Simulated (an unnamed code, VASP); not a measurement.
## Two plane-wave programs on WSe2

Contents of INCAR:

```
SYSTEM = WSe2
ALGO = Normal ; EDIFF = 1E-7
ENCUT = 520 ; GGA = PE
ISIF = 2 ; ISMEAR = 0
LASPH = .TRUE. ; LCHARG = .FALSE.
LREAL = .FALSE. ; LWAVE = .FALSE.
NBANDS = 35 ; NELM = 100
PREC = Accurate ; SIGMA = 0.05
```

The input KPOINTS:

```
k-points
0
G
  9 9 2
  0 0 0
```

The input POSCAR:

```
WSe2
1.0
   -3.3206937274      0.0000000000      0.0000000000
   -1.6603468637     -2.8758051261      0.0000000000
   -2.0755996143     -1.1983479960     15.2573262715
W Se
2 4
Direct
    0.3104148333      0.3104148333      0.0550000000
    0.4353981667      0.4353981667      0.5550000000
    0.1478935312      0.1478935312      0.4450199235
    0.2728768645      0.2728768645      0.9450199235
    0.0562361355      0.0562361355      0.6649800765
    0.5979194688      0.5979194688      0.1649800765
```

Input for the unnamed code:

```yaml
crystal:
  lattice:
    - [-3.3206937274, 0.0, 0.0]
    - [-1.6603468637, -2.8758051261, 0.0]
    - [-2.0755996143, -1.198347996, 15.2573262715]
  atoms:
    - { symbol: W, position: [0.3104148333, 0.3104148333, 0.055] }
    - { symbol: W, position: [0.4353981667, 0.4353981667, 0.555] }
    - { symbol: Se, position: [0.1478935312, 0.1478935312, 0.4450199235] }
    - { symbol: Se, position: [0.2728768645, 0.2728768645, 0.9450199235] }
    - { symbol: Se, position: [0.0562361355, 0.0562361355, 0.6649800765] }
    - { symbol: Se, position: [0.5979194688, 0.5979194688, 0.1649800765] }
basis:
  ecutwfc: 420
kpoints:
  mp_grid: { grid: [9, 9, 2] }
hamiltonian:
  xc: pbe
scf:
  occupations: { method: gaussian, width: 0.05 }
output:
  forces: true
  stress: true
  eigenvalues: true
```

Alike in both runs: task single point; functional PBE; k mesh 9 × 9 × 2; occupations gaussian, width 0.05 eV; no spin polarisation.

|  | VASP | unnamed code |
| --- | --- | --- |
| version | VASP 6.6.1 | unnamed code |
| potentials or method | VASP PAW PBE potentials, release 64 (W_sv, Se) | scalar-relativistic, plane waves, PAW |
| plane-wave cutoff (eV) | 520 | 420 |
| valence electrons in the cell | 52 | 92 |

VASP gave:

- gap on the k mesh at the Fermi level (eV): 0.58
- least direct gap on the mesh (eV): 0.74
- pressure (GPa): 27.4
- traceless stress, the component that is largest in VASP (GPa): 45.00
- rms of the force components (eV/Å): 13.106

Task: Which values does the unnamed code return?

Result: gap on the k mesh at the Fermi level (eV): 0.59; least direct gap on the mesh (eV): 0.73; pressure (GPa): 27.1; traceless stress, the component that is largest in VASP (GPa): 44.80; rms of the force components (eV/Å): 13.064.

Atom by atom the forces differ by 0.047 eV/Å (rms over components). The functional is the same, so the differences come from potentials, cutoffs and numerics. VASP's potentials hold 52 valence electrons a cell and the unnamed code's 92, so a difference there can come from the potentials and not from the codes.

Neither program's run includes spin-orbit coupling.

Run times:

- unnamed code: 21 s of wall time on 2 threads of an Intel Xeon at 2.7 GHz, started by `dft run input.yaml --threads 2 --pin off --max-ram 5120MiB --backend cpu --events-out ev --progress --plain --runs-dir out`.

Each run was timed once on a host shared with other jobs, which can slow it. A run may also have computed things that aren't shown. The unnamed code was a development build.
